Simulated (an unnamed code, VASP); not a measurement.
Two plane-wave programs on GaH

INCAR

```
PREC     = Accurate       # precision mode
ENCUT    = 500            # plane-wave cutoff, eV
EDIFF    = 1E-7           # SCF threshold, eV
ISMEAR   = 0              # smearing method
SIGMA    = 0.15           # smearing width, eV
LREAL    = False          # projectors in reciprocal space
LASPH    = True           # aspherical terms in the spheres
NELM     = 120            # most SCF steps
ALGO     = Normal         # electronic algorithm
ISIF     = 3              # what is computed and relaxed
LWAVE    = False          # write WAVECAR
LCHARG   = False          # write CHGCAR
GGA      = PE             # functional
IBRION   = 2              # ionic algorithm
NSW      = 36             # ionic steps
EDIFFG   = -0.08          # ionic threshold
GGA_COMPAT= False        
NELMIN   = 4
```

KPOINTS

```
regular mesh
0
Gamma
  5 5 5
```

The input POSCAR:

```
GaH
1.0
    0.0000000000      2.2259177300      2.2259177300
    2.2259177300      0.0000000000      2.2259177300
    2.2259177300      2.2259177300      0.0000000000
Ga H
1 1
Direct
    0.2500000000      0.2500000000      0.2500000000
    0.0000000000      0.0000000000      0.0000000000
```

Input for the unnamed code:

```yaml
crystal:
  lattice:
    - [0.0, 2.22591773, 2.22591773]
    - [2.22591773, 0.0, 2.22591773]
    - [2.22591773, 2.22591773, 0.0]
  atoms:
    - { symbol: Ga, position: [0.25, 0.25, 0.25] }
    - { symbol: H, position: [0.0, 0.0, 0.0] }
basis:
  ecutwfc: 420
kpoints:
  mp_grid: { grid: [5, 5, 5] }
hamiltonian:
  xc: pbe
scf:
  occupations: { method: gaussian, width: 0.15 }
  lower_state_search: "off"
output:
  forces: true
  stress: true
  eigenvalues: true
relax:
  adjacent_minimum: "off"
  f_tol: 0.08
  max_steps: 16
  cell: { stress_tol: 0.8 }
```

Change from the starting cell: species swapped into the BP type (F-43m, No. 216).

Alike in both runs: task relaxation of cell and atoms; functional PBE; k mesh 5 × 5 × 5; occupations gaussian, width 0.15 eV; no spin polarisation.

|  | VASP | unnamed code |
| --- | --- | --- |
| version | VASP 6.6.1 | unnamed code |
| potentials or method | VASP PAW PBE potentials, release 64 (Ga_d, H) | scalar-relativistic, plane waves, PAW |
| plane-wave cutoff (eV) | 500 | 420 |
| valence electrons in the cell | 14 | 14 |

The unnamed code gave:

| Quantity | Value |
| --- | --- |
| gap on the k mesh at the Fermi level, each at its own relaxed structure (eV) | none |
| relaxed volume (Å³/atom) | 12.59 |
| relaxed length of the cell vector where the two differ most in proportion (Å) | 3.290 |

Problem. What did VASP give for the same quantities?

Solution. gap on the k mesh at the Fermi level, each at its own relaxed structure (eV): none; relaxed volume (Å³/atom): 12.88; relaxed length of the cell vector where the two differ most in proportion (Å): 3.315.

A gap of «none» marks a metal or a gap that the smearing closes.

The k mesh is coarse, so the values compare programs but aren't converged. Noted on VASP's run: the volume moved by over 15 %.

Run times:

|  | unnamed code | VASP |
| --- | --- | --- |
| wall time | 1.9 s | not given |
| run on | 1 thread | 1 core |
| processor | Arm Neoverse V1 | Intel Xeon 8259CL |
| launch command | `dft run input.yaml --threads 1 --pin off --max-ram 2560MiB --backend cpu --events-out ev --progress --plain --runs-dir out` | `mpirun -np 1 vasp_std > vasp.out` |

Each time is that of a single run on a shared host, so it is rough. The unnamed code's time covers its whole relaxation, of 3 steps. The unnamed code was a development build.
